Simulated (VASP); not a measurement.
Runs of VASP 6.6.1 on P. The structure is that of space group Pm-3m (No. 221), or close to it. The cells are those of the table. This isn't the form of P at room conditions, which is orthorhombic.

```tsv
task	level	cell	cutoff (eV)	gap on the mesh (eV)	pressure (GPa)
relaxation of shape and atoms at fixed volume	PBE+D3(BJ)	relaxed from a = 2.431 Å, 1 atom	600	none	-3.4
relaxation of shape and atoms at fixed volume	PBE+D3(BJ)	relaxed from a = 2.333 Å, 1 atom	600	none	14.6
relaxation of shape and atoms at fixed volume	PBE+D3(BJ)	relaxed from a = 2.454 Å, 1 atom	600	none	-6.4
relaxation of shape and atoms at fixed volume	PBE+D3(BJ)	relaxed from a = 2.485 Å, 1 atom	600	none	-9.8
single point	r2SCAN	a = 2.407 Å, 1 atom	520	none	4.1
relaxation of shape and atoms at fixed volume	PBE+D3(BJ)	relaxed from a = 2.307 Å, 1 atom	600	none	21.4
relaxation of shape and atoms at fixed volume	PBE+D3(BJ)	relaxed from a = 2.358 Å, 1 atom	600	none	8.7
single point	PBEsol	a = 2.407 Å, 1 atom	500	none	(a)
relaxation of shape and atoms at fixed volume	PBE+D3(BJ)	relaxed from a = 2.383 Å, 1 atom	600	none	3.7
```

Alike in all rows: potentials or basis VASP PAW PBE potentials, release 64 (P); no spin polarisation; k mesh 18 × 18 × 18; smearing gaussian 0.1 eV.

Task: Fill in the values left out.

Result: (a) 2.2.

Caveats: an odd number of electrons without spin polarisation forces a metal; a magnetic or distorted state may lie lower; the PAW data sets were made with another functional, which shifts forces and pressure a little (at least some runs); the cell stands under pressure (at least some runs).

A gap of «none» marks levels without a gap at the run's occupations.

Wall-clock times: PBE+D3(BJ) cell relaxation (7 runs), 13 to 16 s each on one MPI rank of Intel Xeon 6975P-C (Granite Rapids); PBEsol single point, 25 s on one MPI rank of AMD EPYC 7R43 (Zen 3); r2SCAN single point, 91 s on one MPI rank of Intel Xeon Platinum 8259CL (Skylake/Cascade Lake). Launch command: `mpirun -np 1 vasp_std > vasp.out`. This isn't a like-for-like benchmark. The hosts were shared, so the times are rough.
